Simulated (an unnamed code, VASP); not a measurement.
Two plane-wave programs on Al12Cl

The input INCAR:

```
SYSTEM = Al12Cl
ALGO = Fast
DIPOL = 0.5 0.5 0.305
EDIFF = 1E-6
ENCUT = 520
GGA = PE
IDIPOL = 3
ISIF = 2
ISMEAR = 0
IVDW = 12
LASPH = .True.
LCHARG = .False.
LDIPOL = .True.
LREAL = .False.
LWAVE = .False.
NBANDS = 34
NELM = 80
PREC = Accurate
SIGMA = 0.1
```

The input KPOINTS:

```
k-points
0
Gamma
  5 5 1
  0 0 0
```

The input POSCAR:

```
Al12Cl
1.0
    5.6314608543      0.0000000000      0.0000000000
    0.0000000000      5.6314608543      0.0000000000
    0.0000000000      0.0000000000     21.2495691137
Al Cl
12 1
Direct
    0.2500000000      0.2500000000      0.1882391110
    0.2500000000      0.7500000000      0.1882391110
    0.7500000000      0.2500000000      0.1882391110
    0.7500000000      0.7500000000      0.1882391110
    0.0000000000      0.0000000000      0.2857534285
    0.0000000000      0.5000000000      0.2857534285
    0.5000000000      0.0000000000      0.2857534285
    0.5000000000      0.5000000000      0.2857534285
    0.2500000000      0.2500000000      0.3835169113
    0.2500000000      0.7500000000      0.3835169113
    0.7500000000      0.2500000000      0.3835169113
    0.7500000000      0.7500000000      0.3835169113
    0.3333333333      0.5000000000      0.5294022224
```

Input for the unnamed code:

```yaml
crystal:
  lattice:
    - [5.6314608543, 0.0, 0.0]
    - [0.0, 5.6314608543, 0.0]
    - [0.0, 0.0, 21.2495691137]
  atoms:
    - { symbol: Al, position: [0.25, 0.25, 0.188239111] }
    - { symbol: Al, position: [0.25, 0.75, 0.188239111] }
    - { symbol: Al, position: [0.75, 0.25, 0.188239111] }
    - { symbol: Al, position: [0.75, 0.75, 0.188239111] }
    - { symbol: Al, position: [0.0, 0.0, 0.2857534285] }
    - { symbol: Al, position: [0.0, 0.5, 0.2857534285] }
    - { symbol: Al, position: [0.5, 0.0, 0.2857534285] }
    - { symbol: Al, position: [0.5, 0.5, 0.2857534285] }
    - { symbol: Al, position: [0.25, 0.25, 0.3835169113] }
    - { symbol: Al, position: [0.25, 0.75, 0.3835169113] }
    - { symbol: Al, position: [0.75, 0.25, 0.3835169113] }
    - { symbol: Al, position: [0.75, 0.75, 0.3835169113] }
    - { symbol: Cl, position: [0.3333333333, 0.5, 0.5294022224] }
basis:
  ecutwfc: 420
kpoints:
  mp_grid: { grid: [5, 5, 1] }
hamiltonian:
  xc: pbe
  pseudopotentials: { kind: paw, paw: { folder: soft_1 } }
  dispersion: d3bj
scf:
  occupations: { method: gaussian, width: 0.1 }
output:
  forces: true
  eigenvalues: true
efield:
  axis: 3
  dipole_correction: true
  ramp_width: 0.04
```

Alike in both runs: task single point; functional PBE; dispersion D3(BJ); k mesh 5 × 5 × 1; occupations gaussian, width 0.1 eV; no spin polarisation.

```csv
,VASP,unnamed code
version,VASP 6.6.1,unnamed code
potentials or method,"VASP PAW PBE potentials, release 64 (Al, Cl)","scalar-relativistic, plane waves, PAW"
plane-wave cutoff (eV),520,420
valence electrons in the cell,43,43
```

```csv
,VASP,unnamed code,unnamed code less VASP
gap on the k mesh at the Fermi level (eV),none,none,-
rms of the force components (eV/Å),0.305,0.305,0.0000
```

Atom by atom the forces differ by 0.001 eV/Å (rms over components). A gap of «none» marks a metal or a gap that the smearing closes.

Run times:

|  | unnamed code | VASP |
| --- | --- | --- |
| wall time | 20 s | not given |
| run on | 1 thread | 1 core |
| processor | Arm Neoverse V2 | virtual AMD Turin |
| launch command | `dft run input.yaml --threads 1 --pin off --max-ram 3072MiB --backend cpu --events-out ev --progress --plain --runs-dir out` | `mpirun -np 1 vasp_std > vasp.out` |

Each time is that of a single run on a shared host, so it is rough. A time includes anything else that the run computed. The unnamed code was a development build.
